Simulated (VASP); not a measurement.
Write the native input for VASP 6.6.1 that does the following.

| Item | Value |
| --- | --- |
| Task | single point |
| Functional | LDA |
| Potentials or basis | VASP PAW LDA potentials, release 64 (Zr_sv, Pb_d) |
| Cutoff | 500 eV |
| k mesh | 6 × 6 × 6 |
| Occupations | gaussian, width 0.05 eV |
| Spin | no spin polarisation |
| Dipole correction | no |
| Further INCAR settings | ALGO = Normal; EDIFF = 1e-06; NBANDS = 20 |

The structure of ZrPb lies in POSCAR:

```
ZrPb
1.0
    0.0000000000      2.9478009905      2.9478009905
    2.9478009905      0.0000000000      2.9478009905
    2.9478009905      2.9478009905      0.0000000000
Zr Pb
1 1
Direct
    0.0000000000      0.0000000000      0.0000000000
    0.5000000000      0.5000000000      0.5000000000
```

One way to write it, as run:

INCAR

```
PREC = Accurate
ENCUT = 500
EDIFF = 1E-6
ISMEAR = 0
SIGMA = 0.05
LREAL = False
LASPH = True
NELM = 120
ALGO = Normal
ISIF = 2
LWAVE = False
LCHARG = False
GGA = CA
NBANDS = 20
GGA_COMPAT = False
```

KPOINTS

```
Automatic mesh
0
Gamma
  6 6 6
```

Potentials or basis: VASP PAW LDA potentials, release 64 (Zr_sv, Pb_d).

Run with:

```bash
$ cat potpaw_LDA.64/Zr_sv/POTCAR potpaw_LDA.64/Pb_d/POTCAR > POTCAR
$ mpirun -np 1 vasp_std > vasp.out
```

Results of the run:

```json
{"Pressure": "-3.3 GPa", "Band gap on the k mesh": "zero (bands 13 and 14 overlap by 0.39 eV)"}
```

Caveat: the cell stands under tension; spin-orbit coupling is left out, which moves the levels of the heavy elements.

It took 14 s on 1 thread of Intel(R) Xeon(R) Processor (Emerald Rapids), with other jobs on the host, peak memory 0.15 GiB.
